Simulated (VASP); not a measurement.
# Ge (Fd-3m) in VASP: single point with PBEsol

Aim: the single point of Ge with PBEsol.

Everything below comes from runs of VASP 6.6.1. Logs are shortened: lines on timing, memory, paths and dates and some standing lists are left out, and cuts for length are marked.

## Step 1: The cell of the first run

The structure is cubic, space group Fd-3m (No. 227). The conventional cell has a = 5.676 Å, b = 5.676 Å, c = 5.676 Å, α = 90.00°, β = 90.00°, γ = 90.00°. Ge (site symmetry -43m) has 4 Ge at 2.46 Å within 3.2 Å.

## Step 2: Single point, PBEsol

File INCAR:

```
ALGO = Normal
EDIFF = 1E-6
ENCUT = 500
GGA = PS
GGA_COMPAT = False
ISIF = 2
ISMEAR = 0
LASPH = True
LCHARG = False
LREAL = False
LWAVE = False
NBANDS = 21
NELM = 120
PREC = Accurate
SIGMA = 0.1
```

File KPOINTS:

```
k-points
0
Gamma
  12 12 12
```

File POSCAR:

```
Ge
1.0
    0.0000000000      2.8378882712      2.8378882712
    2.8378882712      0.0000000000      2.8378882712
    2.8378882712      2.8378882712      0.0000000000
Ge
2
Direct
    0.0000000000      0.0000000000      0.0000000000
    0.2500000000      0.2500000000      0.2500000000
```

Potentials or basis: VASP PAW PBE potentials, release 64 (Ge_d).

Run with:

```sh
> cat potpaw_PBE.64/Ge_d/POTCAR > POTCAR
> mpirun -np 1 vasp_std > vasp.out
```

OUTCAR:

```text
EDIFF = 1E-6
   ENCUT = 500
   GGA = PS
   ISIF = 2
   ISMEAR = 0
   LASPH = True
   LREAL = False
   NELM = 120
   PREC = Accurate

 ion  position               nearest neighbor table
   1  0.000  0.000  0.000-   2 2.46   2 2.46   2 2.46   2 2.46
   2  0.250  0.250  0.250-   1 2.46   1 2.46   1 2.46   1 2.46

  LATTYP: Found a face centered cubic cell.
 ALAT       =     5.6757765424

  Lattice vectors:

 A1 = (   0.0000000000,   2.8378882712,   2.8378882712)
 A2 = (   2.8378882712,   0.0000000000,   2.8378882712)
 A3 = (   2.8378882712,   2.8378882712,   0.0000000000)

Analysis of symmetry for initial positions (statically):
=====================================================================
 Subroutine PRICEL returns:
 Original cell was already a primitive cell.

 Routine SETGRP: Setting up the symmetry group for a
 face centered cubic supercell.

 Subroutine GETGRP returns: Found 48 space group operations
 (whereof 24 operations were pure point group operations)
 out of a pool of 48 trial point group operations.

The static configuration has the point symmetry T_d .
 The point group associated with its full space group is O_h .

Analysis of symmetry for dynamics (positions and initial velocities):
=====================================================================
 Subroutine PRICEL returns:
 Original cell was already a primitive cell.

 Routine SETGRP: Setting up the symmetry group for a
 face centered cubic supercell.

 Subroutine GETGRP returns: Found 48 space group operations
 (whereof 24 operations were pure point group operations)
 out of a pool of 48 trial point group operations.

The dynamic configuration has the point symmetry T_d .
 The point group associated with its full space group is O_h .

 Subroutine INISYM returns: Found 48 space group operations
 (whereof 24 operations are pure point group operations),
 and found     1 'primitive' translations

----------------------------------------------------------------------------------------

                                     Primitive cell

  volume of cell :      45.7105

  direct lattice vectors                    reciprocal lattice vectors
     0.000000000  2.837888271  2.837888271    -0.176187345  0.176187345  0.176187345
     2.837888271  0.000000000  2.837888271     0.176187345 -0.176187345  0.176187345
     2.837888271  2.837888271  0.000000000     0.176187345  0.176187345 -0.176187345

  length of vectors
     4.013380082  4.013380082  4.013380082     0.305165433  0.305165433  0.305165433

  position of ions in fractional coordinates (direct lattice)
     0.000000000  0.000000000  0.000000000
     0.250000000  0.250000000  0.250000000

  ion indices of the primitive-cell ions
   primitive index   ion index
                 1           1
                 2           2

----------------------------------------------------------------------------------------

 KPOINTS: k-points

Automatic generation of k-mesh.
 Grid dimensions read from file:
 generate k-points for:   12   12   12

 Generating k-lattice:

  Cartesian coordinates                     Fractional coordinates (reciprocal lattice)
    -0.014682279  0.014682279  0.014682279     0.083333333  0.000000000  0.000000000
     0.014682279 -0.014682279  0.014682279     0.000000000  0.083333333  0.000000000
     0.014682279  0.014682279 -0.014682279     0.000000000  0.000000000  0.083333333

  Length of vectors
     0.025430453  0.025430453  0.025430453

  Shift w.r.t. Gamma in fractional coordinates (k-lattice)
     0.000000000  0.000000000  0.000000000

 Subroutine IBZKPT returns following result:
 ===========================================

 Found     72 irreducible k-points:

 Following reciprocal coordinates:
            Coordinates               Weight
  0.000000  0.000000  0.000000      1.000000
  0.083333  0.000000  0.000000      8.000000
  0.166667  0.000000  0.000000      8.000000
  0.250000  0.000000  0.000000      8.000000
  0.333333  0.000000  0.000000      8.000000
  0.416667  0.000000  0.000000      8.000000
[... 16 lines left out ...]
  0.500000  0.166667  0.000000     24.000000
 -0.416667  0.166667  0.000000     24.000000
 [... further k-points ...]
   k-points           NKPTS =     72   k-points in BZ     NKDIM =     72   number of bands    NBANDS=     21
   number of dos      NEDOS =    301   number of ions     NIONS =      2
   total plane-waves  NPLWV =  27000
   dimension x,y,z NGX =    30 NGY =   30 NGZ =   30
   dimension x,y,z NGXF=    60 NGYF=   60 NGZF=   60
   ions per type =               2
   NGX,Y,Z   is equivalent  to a cutoff of  12.43, 12.43, 12.43 a.u.
   NGXF,Y,Z  is equivalent  to a cutoff of  24.85, 24.85, 24.85 a.u.
 SYSTEM =  unknown system
   PREC   = accura    normal or accurate (medium, high low for compatibility)
   ISTART =      0    job   : 0-new  1-cont  2-samecut
   ICHARG =      2    charge: 1-file 2-atom 10-const
   ISPIN  =      1    spin polarized calculation?
   LNONCOLLINEAR =      F non collinear calculations
   LSORBIT =      F    spin-orbit coupling
   LASPH  =      T    aspherical Exc in radial PAW
   ENCUT  =  500.0 eV  36.75 Ry    6.06 a.u.   7.32  7.32  7.32*2*pi/ulx,y,z
   NELM   =    120;   NELMIN=  2; NELMDL= -5     # of ELM steps
   EDIFF  = 0.1E-05   stopping-criterion for ELM
   LREAL  =      F    real-space projection
   EDIFFG = 0.1E-04   stopping-criterion for IOM
   NSW    =      0    number of steps for IOM
   IBRION =     -1    ionic relax: 0-MD 1-quasi-New 2-CG
   NFREE  =      0    steps in history (QN), initial steepest desc. (CG)
   ISIF   =      2    stress and relaxation
   ISYM   =      2    0-nonsym 1-usesym 2-fastsym
   POTIM  = 0.5000    time-step for ionic-motion
   TEBEG  =    0.0;   TEEND  =   0.0 temperature during run
   PSTRESS=    0.0 pullay stress
   NELECT =      28.0000    total number of electrons
   NUPDOWN=      -1.0000    fix difference up-down
   EMIN   =  10.00;   EMAX   =-10.00  energy-range for DOS
   EFERMI =   0.00;   METHOD = LEGACY
   ISMEAR =     0;   SIGMA  =   0.10  broadening in eV -4-tet -1-fermi 0-gaus
   EFERMI_NEDOS =   21; number of points for ismear=-14 and -15
   IALGO  =     38    algorithm
   IMIX   =      4    mixing-type and parameters
     AMIX     =   0.40;   BMIX     =  1.00
     AMIX_MAG =   1.60;   BMIX_MAG =  1.00
  volume/ion in A,a.u.               =      22.86       154.23
  Fermi-wavevector in a.u.,A,eV,Ry     =   1.390344  2.627369 26.300823  1.933056
  Thomas-Fermi vector in A             =   2.514288
   LORBIT       =      0    0 simple, 1 ext, 2 COOP (PROOUT), +10 PAW based schemes
   GGA     = PS    functional components
   LHFCALC =     F    Hartree Fock is set to
   AEXX    =    0.0000 exact exchange contribution
   IVDW    =     0    specifies the selected vdW correction
   LEPSILON=     F    determine dielectric tensor
   LRPA    =     F    only Hartree local field effects (RPA)
 non-spin polarized calculation
 Gauss-broadening in eV      SIGMA  =   0.10
  energy-cutoff  :      500.00
  volume of cell :       45.71
 maximum number of plane-waves:      1211
 NGX is ok and might be reduce to    30

 number of electron      28.0000014 magnetization

 Free energy of the ion-electron system (eV)
  ---------------------------------------------------
  ext. energy  EPLUGINS =         0.00000000
  ---------------------------------------------------
  free energy    TOTEN  =        -9.87352216 eV

  energy without entropy =       -9.87327039  energy(sigma->0) =       -9.87339628

 E-fermi :   4.7778     XC(G=0): -10.0838

 val. band max:        4.7690528519   @ k =   0.0000   0.0000   0.0000
 cond. band min:       4.8628671691   @ k =   0.5000   0.0000   0.0000
 fundamental gap:      0.0938143172
 Fermi energy:         4.7777961232

 k-point     1 :       0.0000    0.0000    0.0000
  band No.  band energies     occupation
      1     -19.9800      2.00000
      2     -19.9800      2.00000
      3     -19.9800      2.00000
      4     -19.9441      2.00000
      5     -19.9441      2.00000
      6     -19.7371      2.00000
[... 13 lines left out ...]
     20      14.2239      0.00000
     21      14.2239      0.00000

 k-point     2 :       0.0833    0.0000    0.0000
  band No.  band energies     occupation
      1     -19.9842      2.00000
      2     -19.9842      2.00000
      3     -19.9789      2.00000
      4     -19.9384      2.00000
      5     -19.9384      2.00000
      6     -19.7439      2.00000
[... 13 lines left out ...]
     20      13.6288      0.00000
     21      13.6288      0.00000

 k-point     3 :       0.1667    0.0000    0.0000
  band No.  band energies     occupation
      1     -19.9916      2.00000
      2     -19.9916      2.00000
      3     -19.9757      2.00000
      4     -19.9271      2.00000
      5     -19.9271      2.00000
      6     -19.7540      2.00000
[... 13 lines left out ...]
     20      13.0604      0.00000
     21      13.0604      0.00000

 k-point     4 :       0.2500    0.0000    0.0000
  band No.  band energies     occupation
      1     -19.9978      2.00000
      2     -19.9978      2.00000
      3     -19.9714      2.00000
      4     -19.9161      2.00000
      5     -19.9161      2.00000
      6     -19.7625      2.00000
[... 13 lines left out ...]
     20      13.0367      0.00000
     21      13.0367      0.00000

 k-point     5 :       0.3333    0.0000    0.0000
  band No.  band energies     occupation
      1     -20.0016      2.00000
      2     -20.0016      2.00000
      3     -19.9670      2.00000
      4     -19.9083      2.00000
      5     -19.9083      2.00000
      6     -19.7681      2.00000
[... 13 lines left out ...]
     20      13.6736      0.00000
     21      13.6736      0.00000

 k-point     6 :       0.4167    0.0000    0.0000
  band No.  band energies     occupation
      1     -20.0035      2.00000
      2     -20.0035      2.00000
      3     -19.9638      2.00000
      4     -19.9042      2.00000
      5     -19.9042      2.00000
      6     -19.7706      2.00000
[... 13 lines left out ...]
     20      14.8265      0.00000
     21      14.8265      0.00000

 k-point     7 :       0.5000    0.0000    0.0000
  band No.  band energies     occupation
      1     -20.0040      2.00000
      2     -20.0040      2.00000
      3     -19.9626      2.00000
      4     -19.9030      2.00000
      5     -19.9030      2.00000
      6     -19.7713      2.00000
[... 13 lines left out ...]
     20      15.6763      0.00000
     21      15.8838      0.00000
[... 291 lines left out ...]
      1     -19.9996      2.00000
      2     -19.9943      2.00000
      3     -19.9809      2.00000
      4     -19.9193      2.00000
      5     -19.8933      2.00000
      6     -19.8022      2.00000
[... 13 lines left out ...]
     20      13.8759      0.00000
     21      14.6853      0.00000

 k-point    21 :       0.3333    0.1667    0.0000
  band No.  band energies     occupation
      1     -20.0092      2.00000
      2     -19.9995      2.00000
      3     -19.9694      2.00000
      4     -19.9085      2.00000
      5     -19.8825      2.00000
      6     -19.8120      2.00000
[... 13 lines left out ...]
     20      14.3289      0.00000
     21      14.9926      0.00000

 k-point    22 :       0.4167    0.1667    0.0000
  band No.  band energies     occupation
      1     -20.0163      2.00000
      2     -20.0039      2.00000
      3     -19.9568      2.00000
      4     -19.8985      2.00000
      5     -19.8782      2.00000
      6     -19.8138      2.00000
[... 13 lines left out ...]
     20      14.8578      0.00000
     21      15.8554      0.00000

 k-point    23 :       0.5000    0.1667    0.0000
  band No.  band energies     occupation
      1     -20.0202      2.00000
      2     -20.0074      2.00000
      3     -19.9462      2.00000
      4     -19.8898      2.00000
      5     -19.8817      2.00000
      6     -19.8071      2.00000
[... 13 lines left out ...]
     20      15.6232      0.00000
     21      15.9124      0.00000

 k-point    24 :      -0.4167    0.1667    0.0000
  band No.  band energies     occupation
      1     -20.0205      2.00000
      2     -20.0098      2.00000
      3     -19.9406      2.00000
      4     -19.8907      2.00000
      5     -19.8836      2.00000
      6     -19.7938      2.00000
[... 13 lines left out ...]
     20      14.3691      0.00000
     21      14.9439      0.00000

 [... further k-points ...]

------------------------ aborting loop because EDIFF is reached ----------------------------------------

  FORCE on cell =-STRESS in cart. coord.  units (eV):
  Direction    XX          YY          ZZ          XY          YZ          ZX
  --------------------------------------------------------------------------------------
  -------------------------------------------------------------------------------------
  Total       -0.1381490     -0.1381490     -0.1381490      0.0000000      0.0000000      0.0000000
  in kB       -4.8421975     -4.8421975     -4.8421975      0.0000000      0.0000000      0.0000000
  external PRESSURE =      -4.8421975 kB  Pullay stress =       0.0000000 kB

 VOLUME and BASIS-vectors are now :
 -----------------------------------------------------------------------------
  energy-cutoff  :      500.00
  volume of cell :       45.71
      direct lattice vectors                 reciprocal lattice vectors
     0.000000000  2.837888271  2.837888271    -0.176187345  0.176187345  0.176187345
     2.837888271  0.000000000  2.837888271     0.176187345 -0.176187345  0.176187345
     2.837888271  2.837888271  0.000000000     0.176187345  0.176187345 -0.176187345

 POSITION                                       TOTAL-FORCE (eV/Angst)
 -----------------------------------------------------------------------------------
      0.00000      0.00000      0.00000        -0.000000     -0.000000     -0.000000
      1.41894      1.41894      1.41894         0.000000      0.000000      0.000000
 -----------------------------------------------------------------------------------
    total drift:                                0.000000      0.000000      0.000000

  FREE ENERGIE OF THE ION-ELECTRON SYSTEM (eV)
  ---------------------------------------------------
  free  energy   TOTEN  =        -9.8735221649 eV

  energy  without entropy=       -9.8732703920  energy(sigma->0) =       -9.87339628
```

It took 70 s on 1 thread of Intel Xeon 8481C, shared host; peak memory 0.2 GiB.

What came out:

```yaml
Free_energy: -9.8735 eV
Pressure: -0.5 GPa
Band_gap_on_the_k_mesh: zero (filled and empty bands touch)
```

Caveat: semilocal functionals underestimate gaps, and a narrow one can read as zero; the PAW data sets were made with another functional, which shifts forces and pressure a little.

The gap in the log of VASP goes by the Fermi energy; the results here count the filled bands.